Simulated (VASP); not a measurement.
# GaSe in VASP: further runs

Runs on GaSe. Level: PBEsol. Tasks: single point.

All numbers are computed with VASP 6.6.1; they aren't measurements. Logs are shortened: lines on timing, memory, paths and dates and some standing lists are left out, and cuts for length are marked.

### 1 The cell of the first run

It takes space group P6_3/mmc (No. 194, hexagonal). Conventional cell: a = 3.742 Å, b = 3.742 Å, c = 15.919 Å, α = 90.00°, β = 90.00°, γ = 120.00°. Within 3.1 Å of Ga (site symmetry 3m) lie 1 Ga at 2.32 Å and 3 Se at 2.48 Å. Se (site symmetry 3m) has 3 Ga at 2.48 Å within 3.3 Å.

### 2 Single point, PBEsol

INCAR reads:

```
  PREC = Accurate
  ENCUT = 500
  EDIFF = 1E-6
  ISMEAR = 0
  SIGMA = 0.01
  LREAL = False
  LASPH = True
  NELM = 120
  ALGO = Normal
  ISIF = 2
  LWAVE = False
  LCHARG = False
  GGA = PS
  NBANDS = 48
  GGA_COMPAT = False
```

KPOINTS reads:

```
regular mesh
0
Gamma
  6 6 2
```

POSCAR reads:

```
GaSe
1.0
    3.7420000000      0.0000000000      0.0000000000
   -1.8710000000      3.2406670000      0.0000000000
    0.0000000000      0.0000000000     15.9190000000
Ga Se
4 4
Direct
    0.3333333333      0.6666666667      0.1770000000
    0.6666666667      0.3333333333      0.6770000000
    0.3333333333      0.6666666667      0.3230000000
    0.6666666667      0.3333333333      0.8230000000
    0.3333333333      0.6666666667      0.6000000000
    0.6666666667      0.3333333333      0.1000000000
    0.3333333333      0.6666666667      0.9000000000
    0.6666666667      0.3333333333      0.4000000000
```

Potentials or basis: VASP PAW PBE potentials, release 64 (Ga_d, Se).

Run with:

```sh
> cat potpaw_PBE.64/Ga_d/POTCAR potpaw_PBE.64/Se/POTCAR > POTCAR
> mpirun -np 1 vasp_std > vasp.out
```

OUTCAR:

```text
PREC = Accurate
   ENCUT = 500
   EDIFF = 1E-6
   ISMEAR = 0
   LREAL = False
   LASPH = True
   NELM = 120
   ISIF = 2
   GGA = PS

 ion  position               nearest neighbor table
   1  0.333  0.667  0.177-   3 2.32   6 2.48   6 2.48   6 2.48
   2  0.667  0.333  0.677-   4 2.32   5 2.48   5 2.48   5 2.48
   3  0.333  0.667  0.323-   1 2.32   8 2.48   8 2.48   8 2.48
   4  0.667  0.333  0.823-   2 2.32   7 2.48   7 2.48   7 2.48
   5  0.333  0.667  0.600-   2 2.48   2 2.48   2 2.48
   6  0.667  0.333  0.100-   1 2.48   1 2.48   1 2.48
   7  0.333  0.667  0.900-   4 2.48   4 2.48   4 2.48
   8  0.667  0.333  0.400-   3 2.48   3 2.48   3 2.48

  LATTYP: Found a hexagonal cell.
 ALAT       =     3.7420000000
 C/A-ratio  =     4.2541421700

  Lattice vectors:

 A1 = (   3.7420000000,   0.0000000000,   0.0000000000)
 A2 = (  -1.8710000000,   3.2406670000,   0.0000000000)
 A3 = (   0.0000000000,   0.0000000000,  15.9190000000)

Analysis of symmetry for initial positions (statically):
=====================================================================
 Subroutine PRICEL returns:
 Original cell was already a primitive cell.

 Routine SETGRP: Setting up the symmetry group for a
 hexagonal supercell.

 Subroutine GETGRP returns: Found 24 space group operations
 (whereof 12 operations were pure point group operations)
 out of a pool of 24 trial point group operations.

The static configuration has the point symmetry D_3d.
 The point group associated with its full space group is D_6h.

Analysis of symmetry for dynamics (positions and initial velocities):
=====================================================================
 Subroutine PRICEL returns:
 Original cell was already a primitive cell.

 Routine SETGRP: Setting up the symmetry group for a
 hexagonal supercell.

 Subroutine GETGRP returns: Found 24 space group operations
 (whereof 12 operations were pure point group operations)
 out of a pool of 24 trial point group operations.

The dynamic configuration has the point symmetry D_3d.
 The point group associated with its full space group is D_6h.

 Subroutine INISYM returns: Found 24 space group operations
 (whereof 12 operations are pure point group operations),
 and found     1 'primitive' translations

[... 97 lines left out ...]
   EDIFFG = 0.1E-04   stopping-criterion for IOM
   NSW    =      0    number of steps for IOM
   IBRION =     -1    ionic relax: 0-MD 1-quasi-New 2-CG
   NFREE  =      0    steps in history (QN), initial steepest desc. (CG)
   ISIF   =      2    stress and relaxation
   ISYM   =      2    0-nonsym 1-usesym 2-fastsym
   POTIM  = 0.5000    time-step for ionic-motion
   TEBEG  =    0.0;   TEEND  =   0.0 temperature during run
   PSTRESS=    0.0 pullay stress
   NELECT =      76.0000    total number of electrons
   NUPDOWN=      -1.0000    fix difference up-down
   EMIN   =  10.00;   EMAX   =-10.00  energy-range for DOS
   EFERMI =   0.00;   METHOD = LEGACY
   ISMEAR =     0;   SIGMA  =   0.01  broadening in eV -4-tet -1-fermi 0-gaus
   EFERMI_NEDOS =   21; number of points for ismear=-14 and -15
   IALGO  =     38    algorithm
   IMIX   =      4    mixing-type and parameters
     AMIX     =   0.40;   BMIX     =  1.00
     AMIX_MAG =   1.60;   BMIX_MAG =  1.00
  volume/ion in A,a.u.               =      24.13       162.84
  Fermi-wavevector in a.u.,A,eV,Ry     =   1.199853  2.267393 19.587589  1.439647
  Thomas-Fermi vector in A             =   2.335705
   LORBIT       =      0    0 simple, 1 ext, 2 COOP (PROOUT), +10 PAW based schemes
   GGA     = PS    functional components
   LHFCALC =     F    Hartree Fock is set to
   AEXX    =    0.0000 exact exchange contribution
   IVDW    =     0    specifies the selected vdW correction
   LEPSILON=     F    determine dielectric tensor
   LRPA    =     F    only Hartree local field effects (RPA)
 non-spin polarized calculation
 Gauss-broadening in eV      SIGMA  =   0.01
  energy-cutoff  :      500.00
  volume of cell :      193.04
 maximum number of plane-waves:      4932
 NGX is ok and might be reduce to    28

 number of electron      76.0000014 magnetization

 Free energy of the ion-electron system (eV)
  ---------------------------------------------------
  ext. energy  EPLUGINS =         0.00000000
  ---------------------------------------------------
  free energy    TOTEN  =       -33.09562652 eV

  energy without entropy =      -33.09562652  energy(sigma->0) =      -33.09562652

 E-fermi :   3.3855     XC(G=0):  -9.5188

 val. band max:        3.2972806251   @ k =   0.0000   0.0000   0.0000
 cond. band min:       4.3997249881   @ k =   0.0000   0.0000   0.0000
 fundamental gap:      1.1024443630
 Fermi energy:         3.3855275424

 k-point     1 :       0.0000    0.0000    0.0000
  band No.  band energies     occupation
      1     -11.8731      2.00000
      2     -11.8729      2.00000
      3     -11.6859      2.00000
      4     -11.6859      2.00000
      5     -11.6858      2.00000
      6     -11.6858      2.00000
[... 703 lines left out ...]
     47       9.3981      0.00000
     48       9.3981      0.00000

------------------------ aborting loop because EDIFF is reached ----------------------------------------

  FORCE on cell =-STRESS in cart. coord.  units (eV):
  Direction    XX          YY          ZZ          XY          YZ          ZX
  --------------------------------------------------------------------------------------
  -------------------------------------------------------------------------------------
  Total       -0.8654524     -0.8654523      2.5303813     -0.0000000     -0.0000000      0.0000000
  in kB       -7.1828992     -7.1828989     21.0011257     -0.0000000     -0.0000000      0.0000000
  external PRESSURE =       2.2117759 kB  Pullay stress =       0.0000000 kB

 VOLUME and BASIS-vectors are now :
 -----------------------------------------------------------------------------
  energy-cutoff  :      500.00
  volume of cell :      193.04
      direct lattice vectors                 reciprocal lattice vectors
     3.742000000  0.000000000  0.000000000     0.267236772  0.154289225  0.000000000
    -1.871000000  3.240667000  0.000000000     0.000000000  0.308578450  0.000000000
     0.000000000  0.000000000 15.919000000     0.000000000  0.000000000  0.062818016

 POSITION                                       TOTAL-FORCE (eV/Angst)
 -----------------------------------------------------------------------------------
     -0.00000      2.16044      2.81766         0.000000      0.000000     -1.217222
      1.87100      1.08022     10.77716         0.000000      0.000000     -1.217222
     -0.00000      2.16044      5.14184        -0.000000     -0.000000      1.217222
      1.87100      1.08022     13.10134        -0.000000     -0.000000      1.217222
     -0.00000      2.16044      9.55140         0.000000     -0.000000      0.397289
      1.87100      1.08022      1.59190        -0.000000      0.000000      0.397289
     -0.00000      2.16044     14.32710         0.000000     -0.000000     -0.397289
      1.87100      1.08022      6.36760         0.000000      0.000000     -0.397289
 -----------------------------------------------------------------------------------
    total drift:                                0.000000     -0.000000      0.000000

  FREE ENERGIE OF THE ION-ELECTRON SYSTEM (eV)
  ---------------------------------------------------
  free  energy   TOTEN  =       -33.0956265216 eV

  energy  without entropy=      -33.0956265216  energy(sigma->0) =      -33.09562652
```

stdout:

```text
POSCAR found type information on POSCAR GaSe
 POSCAR found :  2 types and       8 ions
 scaLAPACK will be used
 -----------------------------------------------------------------------------
|                                                                             |
|                                                                             |
|     You enforced a specific xc type in the INCAR file but a different       |
|     I HOPE YOU KNOW WHAT YOU ARE DOING!                                     |
|                                                                             |
 -----------------------------------------------------------------------------

 LDA part: xc-table for (Slater+PW92), standard interpolation
 POSCAR, INCAR and KPOINTS ok, starting setup
 FFT: planning ... GRIDC
 FFT: planning ... GRID_SOFT
 FFT: planning ... GRID
 WAVECAR not read
 entering main loop
```

It took 2.9 min on 1 thread of Oxide Virtual Turin-like, shared host; peak memory 0.31 GiB.

Results:

```yaml
Free_energy: -33.0956 eV
Pressure: 0.2 GPa
Largest_force: 1.217 eV/Å
Band_gap_on_the_k_mesh: 1.10 eV
```

Forces on the atoms (eV/Å):
```
Ga   0.000  0.000 -1.217
Ga   0.000  0.000 -1.217
Ga   0.000  0.000  1.217
Ga   0.000  0.000  1.217
Se   0.000  0.000  0.397
Se   0.000  0.000  0.397
Se   0.000  0.000 -0.397
Se   0.000  0.000 -0.397
```

Levels at points of the mesh, in eV from the valence-band top:
```tsv
k point	band 36	band 37	band 38	band 39	band 40	band 41
(0.00, 0.00, 0.00)	-0.91	-0.91	0.00	1.10	2.15	2.39
(0.50, 0.00, 0.00)	-2.15	-2.10	-1.94	1.17	1.21	1.83
(0.00, 0.00, 0.50)	-0.96	-0.90	-0.90	1.76	1.76	2.43
(0.50, 0.00, 0.50)	-2.23	-2.18	-2.18	1.43	1.43	1.66
```

Caveat: the PAW data sets were made with another functional, which shifts forces and pressure a little; this functional lacks dispersion, which binds layers or chains, so the pressure and a relaxed spacing across them are unreliable. A k mesh can miss the band edges.

### 3 Single point, PBEsol

This run uses another cell than the first one, of 24.84 Å³/atom.

INCAR reads:

```
PREC     = Accurate       # precision mode
ENCUT    = 500            # plane-wave cutoff, eV
EDIFF    = 1E-6           # SCF threshold, eV
ISMEAR   = 0              # smearing method
SIGMA    = 0.01           # smearing width, eV
LREAL    = False          # projectors in reciprocal space
LASPH    = True           # aspherical terms in the spheres
NELM     = 120            # most SCF steps
ALGO     = Normal         # electronic algorithm
ISIF     = 2              # what is computed and relaxed
LWAVE    = False          # write WAVECAR
LCHARG   = True           # write CHGCAR
GGA      = PS             # functional
LELF     = True           # ELF
LVHAR    = True         
NBANDS   = 48             # bands
GGA_COMPAT= False
```

KPOINTS reads:

```
Automatic mesh
0
Gamma
  6 6 2
```

POSCAR reads:

```
GaSe
1.0
    3.7419992273     -0.0023494338      0.0000000000
   -1.8730342830      3.2488996411      0.0000000000
    0.0000000000      0.0000000000     16.3520536214
Ga Se
4 4
Direct
    0.3328088014      0.6661627405      0.1756393793
    0.6671911986      0.3338372595      0.6756393793
    0.3328088014      0.6661627405      0.3243606207
    0.6671911986      0.3338372595      0.8243606207
    0.3343000609      0.6676131975      0.6039828820
    0.6656999391      0.3323868025      0.1039828820
    0.3343000609      0.6676131975      0.8960171180
    0.6656999391      0.3323868025      0.3960171180
```

Potentials or basis: VASP PAW PBE potentials, release 64 (Ga_d, Se).

Run with:

```sh
> cat potpaw_PBE.64/Ga_d/POTCAR potpaw_PBE.64/Se/POTCAR > POTCAR
> mpirun -np 1 vasp_std > vasp.out
```

Wall time 8.8 min (1 thread of Oxide Virtual Turin-like, shared host); peak memory 0.42 GiB.

Results (log left out):

| Item | Value |
| --- | --- |
| Free energy | -33.2265 eV |
| Pressure | 0.2 GPa |
| Largest force | 0.024 eV/Å |
| Band gap on the k mesh | 1.03 eV |

Forces on the atoms (eV/Å):
```
Ga   0.000  0.000  0.024
Ga   0.000  0.000  0.024
Ga   0.000  0.000 -0.024
Ga   0.000  0.000 -0.024
Se   0.000  0.000 -0.022
Se   0.000  0.000 -0.022
Se   0.000  0.000  0.022
Se   0.000  0.000  0.022
```

Stress tensor (GPa, compression positive):
```
0.30 0.04 0.00
0.04 0.14 0.00
0.00 0.00 0.09
```

Levels at points of the mesh, in eV from the valence-band top:
| k point | band 34 | band 35 | band 36 | band 37 | band 38 | band 39 | band 40 | band 41 | band 42 | band 43 |
| --- | --- | --- | --- | --- | --- | --- | --- | --- | --- | --- |
| (0.00, 0.00, 0.00) | -1.17 | -1.15 | -1.08 | -1.06 | 0.00 | 1.03 | 1.91 | 2.25 | 2.33 | 4.06 |
| (0.50, 0.00, 0.00) | -2.45 | -2.30 | -2.28 | -2.21 | -1.82 | 1.21 | 1.34 | 1.80 | 1.88 | 3.61 |
| (0.00, 0.50, 0.00) | -2.42 | -2.29 | -2.27 | -2.22 | -1.82 | 1.23 | 1.36 | 1.82 | 1.92 | 3.61 |
| (0.50, 0.50, 0.00) | -2.43 | -2.29 | -2.28 | -2.22 | -1.82 | 1.22 | 1.35 | 1.81 | 1.90 | 3.61 |
| (0.00, 0.00, 0.50) | -1.11 | -1.09 | -1.09 | -0.80 | -0.80 | 1.59 | 1.59 | 2.29 | 2.29 | 4.09 |
| (0.50, 0.00, 0.50) | -2.43 | -2.36 | -2.36 | -2.05 | -2.05 | 1.47 | 1.47 | 1.63 | 1.63 | 3.54 |
| (0.00, 0.50, 0.50) | -2.44 | -2.33 | -2.33 | -2.06 | -2.06 | 1.49 | 1.49 | 1.66 | 1.66 | 3.55 |
| (0.50, 0.50, 0.50) | -2.43 | -2.34 | -2.34 | -2.06 | -2.06 | 1.48 | 1.48 | 1.65 | 1.65 | 3.54 |

Caveat: the PAW data sets were made with another functional, which shifts forces and pressure a little; this functional lacks dispersion, which binds layers or chains, so the pressure and a relaxed spacing across them are unreliable. As with any semilocal functional, this PBEsol gap is likely too small.
